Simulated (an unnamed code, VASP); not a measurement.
**One calculation of In3TeMo3, two programs**

```xyz
7
Lattice="2.8510 1.6460 5.3580 -2.8510 1.6460 5.3580 0.0000 -3.2920 5.3580" Properties=species:S:1:pos:R:3 pbc="T T T"
In    0.0000    1.6460    5.3580
In   -1.4255   -0.8230    5.3580
In    1.4255   -0.8230    5.3580
Te    0.0000    0.0000    8.0371
Mo    0.0000   -1.6460    2.6790
Mo    1.4255    0.8230    2.6790
Mo   -1.4255    0.8230    2.6790
```

Alike in both runs: functional PBE; k mesh 3 × 3 × 3; occupations gaussian, width 0.2 eV; no spin polarisation.

The unnamed code relaxed the structure, and its values are those at the end. VASP's run is a single point on that final structure, the one shown.

|  | VASP | unnamed code |
| --- | --- | --- |
| version | VASP 6.6.1 | unnamed code |
| potentials or method | VASP PAW PBE potentials, release 64 (In_d, Te, Mo_sv) | scalar-relativistic, plane waves, PAW |
| plane-wave cutoff (eV) | 500 | 420 |
| valence electrons in the cell | 87 | 97 |

```csv
,VASP,unnamed code,unnamed code less VASP
gap on the k mesh at the Fermi level (eV),none,none,-
pressure (GPa),0.0,0.0,-0.06
```

A gap of «none» marks a metal or a gap that the smearing closes. The functional is the same, so the differences come from potentials, cutoffs and numerics. VASP's potentials hold 87 valence electrons a cell and the unnamed code's 97, so a difference there can come from the potentials and not from the codes.

The k mesh is coarse, so the values compare programs but aren't converged. Neither program's run includes spin-orbit coupling.

Time and hardware:

|  | unnamed code | VASP |
| --- | --- | --- |
| wall time | 32 s | not given |
| run on | 1 thread | 1 core |
| processor | Arm Neoverse V2 | Intel Xeon 8259CL |
| launch command | `dft run input.yaml --threads 1 --pin off --max-ram 2560MiB --backend cpu --events-out ev --progress --plain --runs-dir out` | `mpirun -np 1 vasp_std > vasp.out` |

Each run was timed once on a host shared with other jobs, which can slow it. The unnamed code's time covers its whole relaxation, of 7 steps. The unnamed code was a development build. These times show the scale of the cost.
